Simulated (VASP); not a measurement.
# Co3Sn2 (P-6m2) in VASP: notebook, part 3 of 3

VASP 6.6.1. Earlier steps stand in the parts before.

### 5 Single point, PBEsol, collinear spin, ferromagnetic start

This run uses another cell than the first one, of 15.01 Å³/atom.

INCAR reads:

```
SYSTEM = Co3Sn2
  ALGO = Fast
  EDIFF = 1E-6
  ENCUT = 520
  GGA = PS
  ISIF = 2
  ISMEAR = 0
  ISPIN = 2
  LASPH = .True.
  LCHARG = .False.
  LMAXMIX = 4
  LORBIT = 11
  LREAL = .False.
  LWAVE = .False.
  MAGMOM = 1.25 1.25 0.55 0 0
  NBANDS = 40
  NELM = 150
  PREC = Accurate
  SIGMA = 0.1
```

KPOINTS reads:

```
k-points
0
Gamma
  6 6 6
  0 0 0
```

POSCAR reads:

```
Co3Sn2
1.0
    4.1657374824      0.0000000000      0.0000000000
   -2.0828687412      3.6076344853      0.0000000000
    0.0000000000      0.0000000000      4.9939604760
Co Sn
3 2
Direct
    0.0000000000      0.0000000000      0.7461378811
    0.0000000000      0.0000000000      0.2538621189
    0.6666666667      0.3333333333      0.0000000000
    0.6666666667      0.3333333333      0.5000000000
    0.3333333333      0.6666666667      0.0000000000
```

Potentials or basis: VASP PAW PBE potentials, release 64 (Co, Sn_d).

Command:

```console
cat potpaw_PBE.64/Co/POTCAR potpaw_PBE.64/Sn_d/POTCAR > POTCAR
mpirun -np 1 vasp_std > vasp.out
```

OUTCAR:

```text
SYSTEM = Co3Sn2
   EDIFF = 1E-6
   ENCUT = 520
   GGA = PS
   ISIF = 2
   ISMEAR = 0
   ISPIN = 2
   LASPH = .True.
   LORBIT = 11
   LREAL = .False.
   NELM = 150
   PREC = Accurate

 ion  position               nearest neighbor table
   1  0.000  0.000  0.746-   2 2.46   2 2.54   4 2.70   4 2.70   4 2.70   5 2.72   3 2.72   3 2.72
                             5 2.72   5 2.72   3 2.72
   2  0.000  0.000  0.254-   1 2.46   1 2.54   4 2.70   4 2.70   4 2.70   3 2.72   5 2.72   3 2.72
                             5 2.72   5 2.72   3 2.72
   3  0.667  0.333  0.000-   5 2.41   5 2.41   5 2.41   4 2.50   4 2.50   1 2.72   2 2.72   1 2.72
                             2 2.72   1 2.72   2 2.72
   4  0.667  0.333  0.500-   3 2.50   3 2.50   1 2.70   2 2.70   1 2.70   2 2.70   1 2.70   2 2.70
                             5 3.47   5 3.47   5 3.47   5 3.47   5 3.47   5 3.47
   5  0.333  0.667  0.000-   3 2.41   3 2.41   3 2.41   1 2.72   2 2.72   2 2.72   1 2.72   2 2.72
                             1 2.72   4 3.47   4 3.47   4 3.47   4 3.47   4 3.47   4 3.47

  LATTYP: Found a hexagonal cell.
 ALAT       =     4.1657374824
 C/A-ratio  =     1.1988178557

  Lattice vectors:

 A1 = (   4.1657374824,   0.0000000000,   0.0000000000)
 A2 = (  -2.0828687412,   3.6076344853,   0.0000000000)
 A3 = (   0.0000000000,   0.0000000000,   4.9939604760)

Analysis of symmetry for initial positions (statically):
=====================================================================
 Subroutine PRICEL returns:
 Original cell was already a primitive cell.

 Routine SETGRP: Setting up the symmetry group for a
 hexagonal supercell.

 Subroutine GETGRP returns: Found 12 space group operations
 (whereof 12 operations were pure point group operations)
 out of a pool of 24 trial point group operations.

The static configuration has the point symmetry D_3h.

Analysis of symmetry for dynamics (positions and initial velocities):
=====================================================================
 Subroutine PRICEL returns:
 Original cell was already a primitive cell.

 Routine SETGRP: Setting up the symmetry group for a
 hexagonal supercell.

[... 185 lines left out ...]
      1     -10.8444      1.00000
      2     -10.7965      1.00000
      3     -10.7965      1.00000
      4     -10.7321      1.00000
      5     -10.7321      1.00000
      6     -10.6581      1.00000
[... 997 lines left out ...]
     38      19.9118      0.00000
     39      20.0428      0.00000

 [... further k-points ...]

 spin component 2

 k-point     1 :       0.0000    0.0000    0.0000
  band No.  band energies     occupation
      1     -10.8535      1.00000
      2     -10.8063      1.00000
      3     -10.8063      1.00000
      4     -10.7410      1.00000
      5     -10.7410      1.00000
      6     -10.6673      1.00000
[... 997 lines left out ...]
     38      20.0580      0.00000
     39      20.1307      0.00000

 [... further k-points ...]

 [bands above 39 left out]

------------------------ aborting loop because EDIFF is reached ----------------------------------------

  FORCE on cell =-STRESS in cart. coord.  units (eV):
  Direction    XX          YY          ZZ          XY          YZ          ZX
  --------------------------------------------------------------------------------------
  -------------------------------------------------------------------------------------
  Total       -0.1211733     -0.1211733     -0.0470824      0.0000000      0.0000000      0.0000000
  in kB       -2.5867709     -2.5867709     -1.0051000      0.0000000      0.0000000      0.0000000
  external PRESSURE =      -2.0595472 kB  Pullay stress =       0.0000000 kB

 VOLUME and BASIS-vectors are now :
 -----------------------------------------------------------------------------
  energy-cutoff  :      520.00
  volume of cell :       75.05
      direct lattice vectors                 reciprocal lattice vectors
     4.165737482  0.000000000  0.000000000     0.240053533  0.138594972  0.000000000
    -2.082868741  3.607634485  0.000000000     0.000000000  0.277189944  0.000000000
     0.000000000  0.000000000  4.993960476     0.000000000  0.000000000  0.200241873

 POSITION                                       TOTAL-FORCE (eV/Angst)
 -----------------------------------------------------------------------------------
      0.00000      0.00000      3.72618         0.000000     -0.000000     -0.005229
      0.00000      0.00000      1.26778         0.000000     -0.000000      0.005229
      2.08287      1.20254      0.00000         0.000000     -0.000000      0.000000
      2.08287      1.20254      2.49698         0.000000     -0.000000      0.000000
     -0.00000      2.40509      0.00000        -0.000000      0.000000      0.000000
 -----------------------------------------------------------------------------------
    total drift:                               -0.000004      0.000002     -0.000000

  FREE ENERGIE OF THE ION-ELECTRON SYSTEM (eV)
  ---------------------------------------------------
  free  energy   TOTEN  =       -31.6682743106 eV

  energy  without entropy=      -31.6376152202  energy(sigma->0) =      -31.65294477

 total charge

# of ion       s       p       d       tot
------------------------------------------
    1        0.402   0.438   7.361   8.201
    2        0.402   0.438   7.361   8.201
    3        0.442   0.541   7.556   8.539
    4        1.105   1.259  10.073  12.437
    5        1.130   1.337  10.109  12.576
--------------------------------------------------
tot          3.481   4.013  42.460  49.954

 magnetization (x)

# of ion       s       p       d       tot
------------------------------------------
    1        0.005  -0.003   1.028   1.030
    2        0.005  -0.003   1.028   1.030
    3       -0.000  -0.011   0.477   0.465
    4       -0.004  -0.036  -0.009  -0.049
    5       -0.004  -0.037  -0.004  -0.046
--------------------------------------------------
tot          0.001  -0.090   2.519   2.430
```

OSZICAR:

```text
N       E                     dE             d eps       ncg     rms          rms(c)
DAV:   1     0.510481307981E+03    0.51048E+03   -0.24428E+04  4592   0.219E+03
DAV:   2     0.383881147760E+02   -0.47209E+03   -0.44899E+03  4488   0.512E+02
DAV:   3    -0.322200816053E+02   -0.70608E+02   -0.68809E+02  4784   0.183E+02
DAV:   4    -0.351018387420E+02   -0.28818E+01   -0.28765E+01  5200   0.420E+01
DAV:   5    -0.351856414515E+02   -0.83803E-01   -0.83797E-01  6264   0.622E+00    0.186E+01
RMM:   6    -0.471533178131E+02   -0.11968E+02   -0.51093E+01  5267   0.489E+01    0.418E+01
RMM:   7    -0.354045540721E+02    0.11749E+02   -0.16116E+01  4914   0.278E+01    0.164E+01
RMM:   8    -0.318140744155E+02    0.35905E+01   -0.46507E+00  5074   0.161E+01    0.414E+00
RMM:   9    -0.317618784126E+02    0.52196E-01   -0.32390E-01  5403   0.309E+00    0.364E+00
RMM:  10    -0.316836632621E+02    0.78215E-01   -0.14789E-01  5283   0.272E+00    0.194E+00
RMM:  11    -0.316668802585E+02    0.16783E-01   -0.32528E-02  5926   0.125E+00    0.413E-01
RMM:  12    -0.316677585207E+02   -0.87826E-03   -0.74902E-03  6767   0.450E-01    0.231E-01
RMM:  13    -0.316680817383E+02   -0.32322E-03   -0.17488E-03  7777   0.220E-01    0.152E-01
RMM:  14    -0.316682192838E+02   -0.13755E-03   -0.37544E-04  7411   0.110E-01    0.753E-02
RMM:  15    -0.316682694568E+02   -0.50173E-04   -0.17239E-04  6617   0.712E-02    0.345E-02
RMM:  16    -0.316682728283E+02   -0.33715E-05   -0.66551E-05  6621   0.368E-02    0.185E-02
RMM:  17    -0.316682745698E+02   -0.17415E-05   -0.17328E-05  6342   0.201E-02    0.149E-02
RMM:  18    -0.316682743106E+02    0.25916E-06   -0.49055E-06  4876   0.119E-02
   1 F= -.31668274E+02 E0= -.31652945E+02  d E =-.306591E-01  mag=     2.3861
```

It took 3 min on 1 thread of Intel Xeon Platinum 8259CL at 2.50GHz (Skylake/Cascade Lake), shared host; peak memory 0.3 GiB.

What came out:

```yaml
Free_energy: -31.6683 eV
Pressure: -0.2 GPa
Largest_force: 0.005 eV/Å
Net_moment: 2.39 μB per cell
Site_moments: Co +1.03, +0.47 (each value once); Sn -0.05 μB
Valence_electrons_inside_the_program's_atomic_spheres: Co 8.20, 8.54 (each value once); Sn 12.44, 12.58
```

Forces on the atoms (eV/Å):
```
Co   0.000  0.000 -0.005
Co   0.000  0.000  0.005
Co   0.000  0.000  0.000
Sn   0.000  0.000  0.000
Sn   0.000  0.000  0.000
```

Levels at points of the mesh, in eV from the Fermi level:
Spin up:
```tsv
k point	band 26	band 27	band 28	band 29	band 30	band 31	band 32	band 33
(0.00, 0.00, 0.00)	-0.60	-0.40	0.59	2.26	2.26	3.43	3.69	3.69
(0.50, 0.00, 0.00)	-0.96	-0.92	-0.84	-0.66	-0.17	1.49	2.64	3.73
(0.00, 0.00, 0.50)	-0.77	-0.77	2.13	3.37	3.60	3.60	3.92	3.92
(0.50, 0.00, 0.50)	-1.01	-0.92	-0.66	-0.47	0.70	1.97	2.70	3.53
```
Spin down:
```csv
k point,band 25,band 26,band 27,band 28,band 29,band 30
"(0.00, 0.00, 0.00)",-0.09,0.49,0.49,1.42,2.50,2.50
"(0.50, 0.00, 0.00)",-0.31,-0.27,-0.16,0.24,0.42,0.54
"(0.00, 0.00, 0.50)",-0.03,-0.01,-0.01,2.16,3.47,3.85
"(0.50, 0.00, 0.50)",-0.40,-0.30,-0.13,0.21,0.24,1.40
```

Caveat: the PAW data sets were made with another functional, which shifts forces and pressure a little; spin-orbit coupling is left out, which moves the levels of the heavy elements.

### 6 Overview

```tsv
task	cell	k mesh	cutoff (eV)	gap on the mesh (eV)	pressure (GPa)	moment (μB)	largest force (eV/Å)
single point	a = 4.173, b = 4.173, c = 5.031 Å, angles 90.0, 90.0, 120.0°, 5 atoms, atomic positions A	3 × 3 × 2	520	none	-0.1	3.69	-
relaxation of cell and atoms	relaxed from a = 4.223, b = 4.223, c = 5.067 Å, angles 90.0, 90.0, 120.0°, 5 atoms, atomic positions B	3 × 3 × 2	600	none	0.0	3.69	-
single point	a = 4.163, b = 4.163, c = 4.998 Å, angles 90.0, 90.0, 120.0°, 5 atoms, atomic positions C	6 × 6 × 4	520	none	-0.2	2.42	0.01
single point	a = 4.166, b = 4.166, c = 4.994 Å, angles 90.0, 90.0, 120.0°, 5 atoms, atomic positions A	6 × 6 × 6	520	none	-0.2	2.39	0.01
```

Alike in all rows: level PBEsol; potentials or basis VASP PAW PBE potentials, release 64 (Co, Sn_d); spin collinear, ferromagnetic start; smearing gaussian 0.1 eV.

Caveats: some runs use coarse meshes; the PAW data sets were made with another functional, which shifts forces and pressure a little; spin-orbit coupling is left out, which moves the levels of the heavy elements.

Absolute energies hang on the potentials; compare differences alone.
